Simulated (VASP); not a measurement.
Set up this calculation in VASP 6.6.1, as the native input.

- Task: single point
- Functional: B3LYP
- Potentials or basis: VASP PAW PBE potentials, release 64 (Bi_d)
- Cutoff: 520 eV
- k mesh: 5 × 5 × 5
- Occupations: fermi-dirac, width 0.05 eV
- Spin: no spin polarisation
- Dipole correction: no
- Grid for exact exchange (PRECFOCK): Normal
- Further INCAR settings: ALGO = Normal; EDIFF = 1e-07; NBANDS = 14
- Share of exact exchange: 0.2

Crystal: Bi.

```xyz
1
Lattice="-2.0039 2.0039 2.0039 2.0039 -2.0039 2.0039 2.0039 2.0039 -2.0039" Properties=species:S:1:pos:R:3 pbc="T T T"
Bi    0.0000    0.0000    0.0000
```

This isn't the form of Bi at room conditions, which is rhombohedral.

The input as run:

POSCAR

```
Bi
1.0
   -2.0038636751      2.0038636751      2.0038636751
    2.0038636751     -2.0038636751      2.0038636751
    2.0038636751      2.0038636751     -2.0038636751
Bi
1
Direct
    0.0000000000      0.0000000000      0.0000000000
```

INCAR.step1

```
SYSTEM = Bi
ALGO     = Normal         ! electronic algorithm
EDIFF    = 1E-5           ! SCF threshold, eV
ENCUT    = 520            ! plane-wave cutoff, eV
GGA      = PE             ! functional
ISIF     = 2              ! what is computed and relaxed
ISMEAR   = -1             ! smearing method
LASPH    = .TRUE.         ! aspherical terms in the spheres
LCHARG   = .FALSE.        ! write CHGCAR
LREAL    = .FALSE.        ! projectors in reciprocal space
LWAVE    = .TRUE.         ! write WAVECAR
NBANDS   = 14             ! bands
NELM     = 60             ! most SCF steps
PREC     = Accurate       ! precision mode
SIGMA    = 0.05           ! smearing width, eV
```

INCAR.step2

```
SYSTEM = Bi
AEXX     = 0.2            ! exact-exchange fraction
AGGAC    = 0.81         
AGGAX    = 0.72         
ALDAC    = 0.19         
ALGO     = Normal         ! electronic algorithm
EDIFF    = 1E-7           ! SCF threshold, eV
ENCUT    = 520            ! plane-wave cutoff, eV
GGA      = B3             ! functional
ISIF     = 2              ! what is computed and relaxed
ISMEAR   = -1             ! smearing method
ISTART   = 1            
LASPH    = .TRUE.         ! aspherical terms in the spheres
LCHARG   = .FALSE.        ! write CHGCAR
LHFCALC  = .TRUE.         ! exact exchange
LREAL    = .FALSE.        ! projectors in reciprocal space
LWAVE    = .FALSE.        ! write WAVECAR
NBANDS   = 14             ! bands
NELM     = 60             ! most SCF steps
PREC     = Accurate       ! precision mode
PRECFOCK = Normal       
SIGMA    = 0.05           ! smearing width, eV
```

KPOINTS

```
k-points
0
G
  5 5 5
  0 0 0
```

Potentials or basis: VASP PAW PBE potentials, release 64 (Bi_d).

Run with:

```console
$ cat potpaw_PBE.64/Bi_d/POTCAR > POTCAR
$ cp INCAR.step1 INCAR
$ mpirun -np 1 vasp_std > vasp.out
$ cp INCAR.step2 INCAR
$ mpirun -np 1 vasp_std > vasp.out
```

Results of the run:

```yaml
Pressure: 1.2 GPa
Band_gap_on_the_k_mesh: zero (an odd number of electrons rules out a gap without spin polarisation)
```

Caveat: the k points lie up to 0.44 Å⁻¹ apart, too coarse for converged energies and pressures of a metal; the PAW data sets were made with another functional, which shifts forces and pressure a little; spin-orbit coupling is left out, which moves the levels of the heavy elements.

It took 5.8 min on 1 thread of Intel(R) Xeon(R) Platinum 8559C (Emerald Rapids), on a shared host, peak memory 0.16 GiB.
